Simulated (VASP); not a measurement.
# Ni (Cmce) in VASP: single point with PBE+U

Aim: the single point of Ni with PBE+U.

Everything below comes from runs of VASP 6.6.1. Logs are shortened: lines on timing, memory, paths and dates and some standing lists are left out, and cuts for length are marked.

## 1. The cell of the first run

Symmetry: Cmce, No. 64, orthorhombic system. Conventional cell: a = 3.814 Å, b = 6.460 Å, c = 3.815 Å, α = 90.00°, β = 90.00°, γ = 90.00°. Ni (site symmetry m) has 7 Ni at 2.09 to 2.35 Å within 2.8 Å.

## 2. Single point, PBE+U

Contents of INCAR:

```
ALGO = Normal
EDIFF = 1E-6
ENCUT = 600
GGA = PE
GGA_COMPAT = False
ISIF = 2
ISMEAR = -1
ISYM = 0
LASPH = True
LCHARG = False
LDAU = True
LDAUJ = 0
LDAUL = 2
LDAUPRINT = 1
LDAUTYPE = 2
LDAUU = 3
LMAXMIX = 4
LREAL = False
LWAVE = False
NBANDS = 28
NELM = 200
PREC = Accurate
SIGMA = 0.1
```

Contents of KPOINTS:

```
k-points
0
Gamma
  6 6 5
```

Contents of POSCAR:

```
Ni
1.0
    1.9070160000      3.2300790000      0.0000000000
    1.9070160000     -3.2300790000      0.0000000000
    0.0000000000      0.0000000000     -3.8148750000
Ni
4
Direct
    0.1549000000      0.8451000000      0.9190000000
    0.3451000000      0.6549000000      0.4190000000
    0.8451000000      0.1549000000      0.0810000000
    0.6549000000      0.3451000000      0.5810000000
```

Potentials or basis: VASP PAW PBE potentials, release 64 (Ni).

Started as:

```bash
> cat potpaw_PBE.64/Ni/POTCAR > POTCAR
> mpirun -np 1 vasp_std > vasp.out
```

OUTCAR:

```text
EDIFF = 1E-6
   ENCUT = 600
   GGA = PE
   ISIF = 2
   ISMEAR = -1
   ISYM = 0
   LASPH = True
   LREAL = False
   NELM = 200
   PREC = Accurate

 ion  position               nearest neighbor table
   1  0.155  0.845  0.919-   3 2.09   2 2.27   2 2.27   4 2.30   4 2.30   3 2.35   3 2.35
   2  0.345  0.655  0.419-   4 2.09   1 2.27   1 2.27   3 2.30   3 2.30   4 2.35   4 2.35
   3  0.845  0.155  0.081-   1 2.09   4 2.27   4 2.27   2 2.30   2 2.30   1 2.35   1 2.35
   4  0.655  0.345  0.581-   2 2.09   3 2.27   3 2.27   1 2.30   1 2.30   2 2.35   2 2.35

IMPORTANT INFORMATION: All symmetrisations will be switched off!
NOSYMM: (Re-)initialisation of all symmetry stuff for point group C_1.

----------------------------------------------------------------------------------------

                                     Primitive cell

  volume of cell :      46.9978

  direct lattice vectors                    reciprocal lattice vectors
     1.907016000  3.230079000  0.000000000     0.262189725  0.154794976  0.000000000
     1.907016000 -3.230079000  0.000000000     0.262189725 -0.154794976  0.000000000
     0.000000000  0.000000000 -3.814875000     0.000000000  0.000000000 -0.262131787

  length of vectors
     3.751015912  3.751015912  3.814875000     0.304474853  0.304474853  0.262131787

  position of ions in fractional coordinates (direct lattice)
     0.154900000  0.845100000  0.919000000
     0.345100000  0.654900000  0.419000000
     0.845100000  0.154900000  0.081000000
     0.654900000  0.345100000  0.581000000

  ion indices of the primitive-cell ions
   primitive index   ion index
                 1           1
                 2           2
                 3           3
                 4           4

----------------------------------------------------------------------------------------

 KPOINTS: k-points

Automatic generation of k-mesh.
 Grid dimensions read from file:
 generate k-points for:    6    6    5

 Generating k-lattice:

  Cartesian coordinates                     Fractional coordinates (reciprocal lattice)
     0.043698287  0.025799163  0.000000000     0.166666667  0.000000000  0.000000000
     0.043698287 -0.025799163  0.000000000     0.000000000  0.166666667  0.000000000
     0.000000000  0.000000000 -0.052426357     0.000000000  0.000000000  0.200000000

  Length of vectors
     0.050745809  0.050745809  0.052426357

  Shift w.r.t. Gamma in fractional coordinates (k-lattice)
     0.000000000  0.000000000  0.000000000

 Subroutine IBZKPT returns following result:
 ===========================================

 Found     92 irreducible k-points:

 Following reciprocal coordinates:
            Coordinates               Weight
  0.000000  0.000000  0.000000      1.000000
  0.166667  0.000000  0.000000      2.000000
  0.000000  0.166667  0.000000      2.000000
  0.333333  0.000000  0.000000      2.000000
  0.000000  0.333333  0.000000      2.000000
  0.500000  0.000000  0.000000      1.000000
[... 16 lines left out ...]
 -0.166667 -0.000000  0.200000      2.000000
  0.000000  0.166667 -0.200000      2.000000
 [... further k-points ...]
   k-points           NKPTS =     92   k-points in BZ     NKDIM =     92   number of bands    NBANDS=     28
   number of dos      NEDOS =    301   number of ions     NIONS =      4
   total plane-waves  NPLWV =  27000
   dimension x,y,z NGX =    30 NGY =   30 NGZ =   30
   dimension x,y,z NGXF=    60 NGYF=   60 NGZF=   60
   ions per type =               4
   NGX,Y,Z   is equivalent  to a cutoff of  13.30, 13.30, 13.07 a.u.
   NGXF,Y,Z  is equivalent  to a cutoff of  26.59, 26.59, 26.15 a.u.
 SYSTEM =  unknown system
   PREC   = accura    normal or accurate (medium, high low for compatibility)
   ISTART =      0    job   : 0-new  1-cont  2-samecut
   ICHARG =      2    charge: 1-file 2-atom 10-const
   ISPIN  =      1    spin polarized calculation?
   LNONCOLLINEAR =      F non collinear calculations
   LSORBIT =      F    spin-orbit coupling
   LASPH  =      T    aspherical Exc in radial PAW
   ENCUT  =  600.0 eV  44.10 Ry    6.64 a.u.   7.49  7.49  7.62*2*pi/ulx,y,z
   NELM   =    200;   NELMIN=  2; NELMDL= -5     # of ELM steps
   EDIFF  = 0.1E-05   stopping-criterion for ELM
   LREAL  =      F    real-space projection
   EDIFFG = 0.1E-04   stopping-criterion for IOM
   NSW    =      0    number of steps for IOM
   IBRION =     -1    ionic relax: 0-MD 1-quasi-New 2-CG
   NFREE  =      0    steps in history (QN), initial steepest desc. (CG)
   ISIF   =      2    stress and relaxation
   ISYM   =      0    0-nonsym 1-usesym 2-fastsym
   POTIM  = 0.5000    time-step for ionic-motion
   TEBEG  =    0.0;   TEEND  =   0.0 temperature during run
   PSTRESS=    0.0 pullay stress
   NELECT =      40.0000    total number of electrons
   NUPDOWN=      -1.0000    fix difference up-down
   EMIN   =  10.00;   EMAX   =-10.00  energy-range for DOS
   EFERMI =   0.00;   METHOD = LEGACY
   ISMEAR =    -1;   SIGMA  =   0.10  broadening in eV -4-tet -1-fermi 0-gaus
   EFERMI_NEDOS =   21; number of points for ismear=-14 and -15
   IALGO  =     38    algorithm
   IMIX   =      4    mixing-type and parameters
     AMIX     =   0.40;   BMIX     =  1.00
     AMIX_MAG =   1.60;   BMIX_MAG =  1.00
  volume/ion in A,a.u.               =      11.75        79.29
  Fermi-wavevector in a.u.,A,eV,Ry     =   1.551442  2.931800 32.748849  2.406973
  Thomas-Fermi vector in A             =   2.655961
   LORBIT       =      0    0 simple, 1 ext, 2 COOP (PROOUT), +10 PAW based schemes
 LDA+U is selected, type is set to LDAUTYPE =  2
   angular momentum for each species LDAUL =     2
   U (eV)           for each species LDAUU =   3.0
   J (eV)           for each species LDAUJ =   0.0
   GGA     = PE    functional components
   LHFCALC =     F    Hartree Fock is set to
   AEXX    =    0.0000 exact exchange contribution
   IVDW    =     0    specifies the selected vdW correction
   LEPSILON=     F    determine dielectric tensor
   LRPA    =     F    only Hartree local field effects (RPA)
 non-spin polarized calculation
  energy-cutoff  :      600.00
  volume of cell :       47.00
 maximum number of plane-waves:      1589
 NGX is ok and might be reduce to    30
   NGX = 15   NGY = 15   NGZ = 15

atom =   1  type =  1  l = 2

 onsite density matrix

spin component  1

  0.8717 -0.0000  0.0000  0.0216  0.0000
 -0.0000  0.8511 -0.0019  0.0000  0.0263
  0.0000 -0.0019  0.8559 -0.0000 -0.0049
  0.0216  0.0000 -0.0000  0.8650  0.0000
  0.0000  0.0263 -0.0049  0.0000  0.8482

spin component  2

  0.8717 -0.0000  0.0000  0.0216  0.0000
 -0.0000  0.8511 -0.0019  0.0000  0.0263
  0.0000 -0.0019  0.8559 -0.0000 -0.0049
  0.0216  0.0000 -0.0000  0.8650  0.0000
  0.0000  0.0263 -0.0049  0.0000  0.8482

 occupancies and eigenvectors

  o =  0.8232  v =  0.0000  0.6808 -0.0712 -0.0000 -0.7290  0.0000  0.0000  0.0000  0.0000  0.0000      0.0000  0.0000  0.0000  0.0000  0.0000  0.0000  0.0000  0.0000  0.0000  0.0000
  o =  0.8232  v =  0.0000  0.0000  0.0000  0.0000  0.0000  0.0000  0.6808 -0.0712 -0.0000 -0.7290      0.0000  0.0000  0.0000  0.0000  0.0000  0.0000  0.0000  0.0000  0.0000  0.0000
  o =  0.8465  v =  0.0000  0.0000  0.0000  0.0000  0.0000 -0.6510  0.0000  0.0000  0.7591 -0.0000      0.0000  0.0000  0.0000  0.0000  0.0000  0.0000  0.0000  0.0000  0.0000  0.0000
  o =  0.8465  v = -0.6510  0.0000  0.0000  0.7591 -0.0000  0.0000  0.0000  0.0000  0.0000  0.0000      0.0000  0.0000  0.0000  0.0000  0.0000  0.0000  0.0000  0.0000  0.0000  0.0000
  o =  0.8550  v = -0.0000 -0.2088 -0.9728  0.0000 -0.0999  0.0000  0.0000  0.0000  0.0000  0.0000      0.0000  0.0000  0.0000  0.0000  0.0000  0.0000  0.0000  0.0000  0.0000  0.0000
  o =  0.8550  v =  0.0000  0.0000  0.0000  0.0000  0.0000 -0.0000 -0.2088 -0.9728  0.0000 -0.0999      0.0000  0.0000  0.0000  0.0000  0.0000  0.0000  0.0000  0.0000  0.0000  0.0000
  o =  0.8770  v = -0.0000  0.7021 -0.2202  0.0000  0.6772  0.0000  0.0000  0.0000  0.0000  0.0000      0.0000  0.0000  0.0000  0.0000  0.0000  0.0000  0.0000  0.0000  0.0000  0.0000
  o =  0.8770  v =  0.0000  0.0000  0.0000  0.0000  0.0000 -0.0000  0.7021 -0.2202  0.0000  0.6772      0.0000  0.0000  0.0000  0.0000  0.0000  0.0000  0.0000  0.0000  0.0000  0.0000
  o =  0.8902  v =  0.0000  0.0000  0.0000  0.0000  0.0000  0.7591  0.0000  0.0000  0.6510  0.0000      0.0000  0.0000  0.0000  0.0000  0.0000  0.0000  0.0000  0.0000  0.0000  0.0000
  o =  0.8902  v =  0.7591  0.0000  0.0000  0.6510  0.0000  0.0000  0.0000  0.0000  0.0000  0.0000      0.0000  0.0000  0.0000  0.0000  0.0000  0.0000  0.0000  0.0000  0.0000  0.0000
[... 79 lines left out ...]
spin component  2

  0.8717 -0.0000  0.0000 -0.0216 -0.0000
 -0.0000  0.8511  0.0019  0.0000 -0.0263
  0.0000  0.0019  0.8559  0.0000 -0.0049
 -0.0216  0.0000  0.0000  0.8650  0.0000
 -0.0000 -0.0263 -0.0049  0.0000  0.8482

 occupancies and eigenvectors

  o =  0.8232  v = -0.0000 -0.6808 -0.0712  0.0000 -0.7290  0.0000  0.0000  0.0000  0.0000  0.0000      0.0000  0.0000  0.0000  0.0000  0.0000  0.0000  0.0000  0.0000  0.0000  0.0000
  o =  0.8232  v =  0.0000  0.0000  0.0000  0.0000  0.0000 -0.0000 -0.6808 -0.0712  0.0000 -0.7290      0.0000  0.0000  0.0000  0.0000  0.0000  0.0000  0.0000  0.0000  0.0000  0.0000
  o =  0.8465  v =  0.0000  0.0000  0.0000  0.0000  0.0000  0.6510 -0.0000 -0.0000  0.7591 -0.0000      0.0000  0.0000  0.0000  0.0000  0.0000  0.0000  0.0000  0.0000  0.0000  0.0000
  o =  0.8465  v =  0.6510 -0.0000 -0.0000  0.7591 -0.0000  0.0000  0.0000  0.0000  0.0000  0.0000      0.0000  0.0000  0.0000  0.0000  0.0000  0.0000  0.0000  0.0000  0.0000  0.0000
  o =  0.8550  v = -0.0000  0.2088 -0.9728 -0.0000 -0.1000  0.0000  0.0000  0.0000  0.0000  0.0000      0.0000  0.0000  0.0000  0.0000  0.0000  0.0000  0.0000  0.0000  0.0000  0.0000
  o =  0.8550  v =  0.0000  0.0000  0.0000  0.0000  0.0000 -0.0000  0.2088 -0.9728 -0.0000 -0.1000      0.0000  0.0000  0.0000  0.0000  0.0000  0.0000  0.0000  0.0000  0.0000  0.0000
  o =  0.8770  v = -0.0000  0.7020  0.2203  0.0000 -0.6772  0.0000  0.0000  0.0000  0.0000  0.0000      0.0000  0.0000  0.0000  0.0000  0.0000  0.0000  0.0000  0.0000  0.0000  0.0000
  o =  0.8770  v =  0.0000  0.0000  0.0000  0.0000  0.0000 -0.0000  0.7020  0.2203  0.0000 -0.6772      0.0000  0.0000  0.0000  0.0000  0.0000  0.0000  0.0000  0.0000  0.0000  0.0000
  o =  0.8902  v = -0.7591 -0.0000 -0.0000  0.6510  0.0000  0.0000  0.0000  0.0000  0.0000  0.0000      0.0000  0.0000  0.0000  0.0000  0.0000  0.0000  0.0000  0.0000  0.0000  0.0000
  o =  0.8902  v =  0.0000  0.0000  0.0000  0.0000  0.0000 -0.7591 -0.0000 -0.0000  0.6510  0.0000      0.0000  0.0000  0.0000  0.0000  0.0000  0.0000  0.0000  0.0000  0.0000  0.0000

 number of electron      40.0000010 magnetization

 Free energy of the ion-electron system (eV)
  ---------------------------------------------------
  ext. energy  EPLUGINS =         0.00000000
  ---------------------------------------------------
  free energy    TOTEN  =       -11.43730353 eV

  energy without entropy =      -11.14784629  energy(sigma->0) =      -11.29257491

 E-fermi :   7.7713     XC(G=0): -12.5622

 val. band max:        7.7709055290   @ k =   0.3333   0.5000  -0.2000
 cond. band min:       7.7744373468   @ k =  -0.3333  -0.3333   0.4000
 fundamental gap:      0.0035318178
 Fermi energy:         7.7712581745

 k-point     1 :       0.0000    0.0000    0.0000
  band No.  band energies     occupation
      1      -0.0327      2.00000
      2       3.8209      2.00000
      3       3.8841      2.00000
      4       4.0337      2.00000
      5       4.5240      2.00000
      6       4.5619      2.00000
[... 20 lines left out ...]
     27      16.9191      0.00000
     28      18.1509      0.00000
[... 683 lines left out ...]
 k-point    24 :       0.0000    0.1667   -0.2000
  band No.  band energies     occupation
      1       0.7987      2.00000
      2       3.5640      2.00000
      3       4.1241      2.00000
      4       4.1788      2.00000
      5       4.3183      2.00000
      6       4.5080      2.00000
[... 20 lines left out ...]
     27      19.2154      0.00000
     28      19.4927      0.00000

 [... further k-points ...]

------------------------ aborting loop because EDIFF is reached ----------------------------------------

  FORCE on cell =-STRESS in cart. coord.  units (eV):
  Direction    XX          YY          ZZ          XY          YZ          ZX
  --------------------------------------------------------------------------------------
  -------------------------------------------------------------------------------------
  Total        2.2239376      5.7421643      2.7443513     -0.0000013      0.0000060      0.0000017
  in kB       75.8150423    195.7529920     93.5561832     -0.0000446      0.0002030      0.0000575
  external PRESSURE =     121.7080725 kB  Pullay stress =       0.0000000 kB

 VOLUME and BASIS-vectors are now :
 -----------------------------------------------------------------------------
  energy-cutoff  :      600.00
  volume of cell :       47.00
      direct lattice vectors                 reciprocal lattice vectors
     1.907016000  3.230079000  0.000000000     0.262189725  0.154794976  0.000000000
     1.907016000 -3.230079000  0.000000000     0.262189725 -0.154794976  0.000000000
     0.000000000  0.000000000 -3.814875000     0.000000000  0.000000000 -0.262131787

 POSITION                                       TOTAL-FORCE (eV/Angst)
 -----------------------------------------------------------------------------------
      1.90702     -2.22940     -3.50587        -0.000000      0.530086     -0.109342
      1.90702     -1.00068     -1.59843        -0.000001     -0.530076     -0.109353
      1.90702      2.22940     -0.30900         0.000001     -0.530076      0.109319
      1.90702      1.00068     -2.21644         0.000000      0.530066      0.109376
 -----------------------------------------------------------------------------------
    total drift:                               -0.000000      0.000020      0.000012

  FREE ENERGIE OF THE ION-ELECTRON SYSTEM (eV)
  ---------------------------------------------------
  free  energy   TOTEN  =       -11.4373035252 eV

  energy  without entropy=      -11.1478462911  energy(sigma->0) =      -11.29257491
```

Run time: 2.1 min. Hardware: 1 thread of Intel Xeon Platinum 8375C at 2.90GHz (Ice Lake), shared host; peak memory 0.24 GiB.

Results:

* Free energy: -11.4373 eV
* Pressure: 12.2 GPa
* Largest force: 0.541 eV/Å
* Band gap on the k mesh: zero (bands 20 and 21 overlap by 0.31 eV)

Forces on the atoms (eV/Å):
```
Ni   0.000  0.530 -0.109
Ni   0.000 -0.530 -0.109
Ni   0.000 -0.530  0.109
Ni   0.000  0.530  0.109
```

Eigenvalues of the final occupation matrices:
```
    site  spin  trace               eigenvalues
site 1 d     1   4.29  0.82 0.85 0.85 0.88 0.89
site 1 d     2   4.29  0.82 0.85 0.85 0.88 0.89
site 2 d     1   4.29  0.82 0.85 0.85 0.88 0.89
site 2 d     2   4.29  0.82 0.85 0.85 0.88 0.89
site 3 d     1   4.29  0.82 0.85 0.85 0.88 0.89
site 3 d     2   4.29  0.82 0.85 0.85 0.88 0.89
site 4 d     1   4.29  0.82 0.85 0.85 0.88 0.89
site 4 d     2   4.29  0.82 0.85 0.85 0.88 0.89
```

Caveat: the cell stands under pressure; the run has no spin polarisation; U without spin polarisation on a metal has little footing; the U is typed as a test and isn't derived for this compound.
